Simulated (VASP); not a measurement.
A run of VASP 6.6.1 is set up as follows.

POSCAR

```
MoP
1.0
    3.2145722800      0.0000000000      0.0000000000
   -1.6072861400      2.7839012500      0.0000000000
    0.0000000000      0.0000000000      3.1592637900
Mo P
1 1
Direct
    0.0000000000      0.0000000000      0.0000000000
    0.3333333300      0.6666666700      0.5000000000
```

The input INCAR.step1:

```
PREC     = Accurate       # precision mode
ENCUT    = 500            # plane-wave cutoff, eV
ISMEAR   = -1             # smearing method
SIGMA    = 0.1            # smearing width, eV
LREAL    = F              # projectors in reciprocal space
LASPH    = T              # aspherical terms in the spheres
NELM     = 120            # most SCF steps
GGA      = PE             # functional
ALGO     = Normal         # electronic algorithm
EDIFF    = 1E-5           # SCF threshold, eV
LWAVE    = T              # write WAVECAR
LCHARG   = F              # write CHGCAR
GGA_COMPAT= F            
IBRION   = 2              # ionic algorithm
EDIFFG   = -0.01          # ionic threshold
NELMIN   = 4            
NSW      = 100            # ionic steps
```

INCAR.step2

```
PREC     = Accurate       # precision mode
ENCUT    = 500            # plane-wave cutoff, eV
EDIFF    = 1E-7           # SCF threshold, eV
ISMEAR   = -1             # smearing method
SIGMA    = 0.1            # smearing width, eV
LREAL    = F              # projectors in reciprocal space
LASPH    = T              # aspherical terms in the spheres
NELM     = 120            # most SCF steps
ALGO     = Normal         # electronic algorithm
ISIF     = 2              # what is computed and relaxed
LWAVE    = F              # write WAVECAR
LCHARG   = F              # write CHGCAR
METAGGA  = R2SCAN         # meta-GGA
LMIXTAU  = T            
IBRION   = 2              # ionic algorithm
NSW      = 50             # ionic steps
EDIFFG   = -0.01          # ionic threshold
ISTART   = 1            
GGA_COMPAT= F            
NELMIN   = 4
```

The input KPOINTS:

```
regular mesh
0
Gamma
  12 12 11
```

Potentials or basis: VASP PAW PBE potentials, release 64 (Mo_sv, P).

The run is started by

```bash
$ cat potpaw_PBE.64/Mo_sv/POTCAR potpaw_PBE.64/P/POTCAR > POTCAR
$ cp INCAR.step1 INCAR
$ mpirun -np 1 vasp_std > vasp.out
$ cp INCAR.step2 INCAR
$ mpirun -np 1 vasp_std > vasp.out
```

Question: What does it give for the band gap on the k mesh?

Answer: Zero (an odd number of electrons rules out a gap without spin polarisation).

Stress tensor (GPa, compression positive):
```
4.81 0.00 0.00
0.00 4.81 0.00
0.00 0.00 6.02
```

Caveat: the PAW data sets were made with another functional, which shifts forces and pressure a little; an odd number of electrons without spin polarisation forces a metal; a magnetic or distorted state may lie lower.

Cost: the r2SCAN relaxation behind this (2 atoms in its input) took 2.2 min of wall time on one MPI rank of AMD EPYC 7R13 (Zen 3). The host was shared with other jobs.
